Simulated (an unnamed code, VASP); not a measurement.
Two plane-wave programs on Ba2Al

Contents of INCAR:

```
SYSTEM = Ba2Al
PREC     = Accurate       ! precision mode
ENCUT    = 520            ! plane-wave cutoff, eV
EDIFF    = 1E-6           ! SCF threshold, eV
ISMEAR   = 0              ! smearing method
SIGMA    = 0.1            ! smearing width, eV
LREAL    = .False.        ! projectors in reciprocal space
LASPH    = .True.         ! aspherical terms in the spheres
NELM     = 60             ! most SCF steps
ALGO     = Normal         ! electronic algorithm
ISIF     = 2              ! what is computed and relaxed
LWAVE    = .False.        ! write WAVECAR
LCHARG   = .False.        ! write CHGCAR
GGA      = PE             ! functional
NBANDS   = 32             ! bands
```

Contents of KPOINTS:

```
Automatic mesh
0
Gamma
  4 4 4
  0 0 0
```

File POSCAR:

```
Ba2Al
1.0
    0.0000000000      4.5003009164      4.5003009164
    4.5003009164      0.0000000000      4.5003009164
    4.5003009164      4.5003009164      0.0000000000
Ba Al
4 2
Direct
    0.6250000000      0.6250000000      0.6250000000
    0.1250000000      0.6250000000      0.6250000000
    0.6250000000      0.6250000000      0.1250000000
    0.6250000000      0.1250000000      0.6250000000
    0.0000000000      0.0000000000      0.0000000000
    0.2500000000      0.2500000000      0.2500000000
```

Input for the unnamed code:

```yaml
crystal:
  lattice:
    - [0.0, 4.5003009164, 4.5003009164]
    - [4.5003009164, 0.0, 4.5003009164]
    - [4.5003009164, 4.5003009164, 0.0]
  atoms:
    - { symbol: Ba, position: [0.625, 0.625, 0.625] }
    - { symbol: Ba, position: [0.125, 0.625, 0.625] }
    - { symbol: Ba, position: [0.625, 0.625, 0.125] }
    - { symbol: Ba, position: [0.625, 0.125, 0.625] }
    - { symbol: Al, position: [0.0, 0.0, 0.0] }
    - { symbol: Al, position: [0.25, 0.25, 0.25] }
basis:
  ecutwfc: 420
kpoints:
  mp_grid: { grid: [4, 4, 4] }
hamiltonian:
  xc: pbe
scf:
  occupations: { method: gaussian, width: 0.1 }
  lower_state_search: "off"
output:
  forces: true
  stress: true
  eigenvalues: true
```

Alike in both runs: task single point; functional PBE; k mesh 4 × 4 × 4; occupations gaussian, width 0.1 eV; no spin polarisation.

|  | VASP | unnamed code |
| --- | --- | --- |
| version | VASP 6.6.1 | unnamed code |
| potentials or method | VASP PAW PBE potentials, release 64 (Ba_sv, Al) | scalar-relativistic, plane waves, PAW |
| plane-wave cutoff (eV) | 520 | 420 |
| valence electrons in the cell | 46 | 46 |

```tsv
	VASP	unnamed code	unnamed code less VASP
gap on the k mesh at the Fermi level (eV)	none	none	-
pressure (GPa)	10.6	8.7	-1.86
```

A gap of «none» marks a metal or a gap that the smearing closes.

Spin-orbit coupling is off throughout.

Cost of the runs:

|  | unnamed code | VASP |
| --- | --- | --- |
| wall time | 4.1 s | not given |
| run on | 1 thread | 1 core |
| processor | Intel Xeon Platinum 8488C (Sapphire Rapids) | Intel Xeon Platinum 8259CL (Skylake/Cascade Lake) |
| launch command | `dft run input.yaml --threads 1 --pin off --max-ram 2560MiB --backend cpu --events-out ev --progress --plain --runs-dir out` | `mpirun -np 1 vasp_std > vasp.out` |

Each time is that of a single run on a shared host, so it is rough. A run may also have computed things that aren't shown. The unnamed code was a development build.
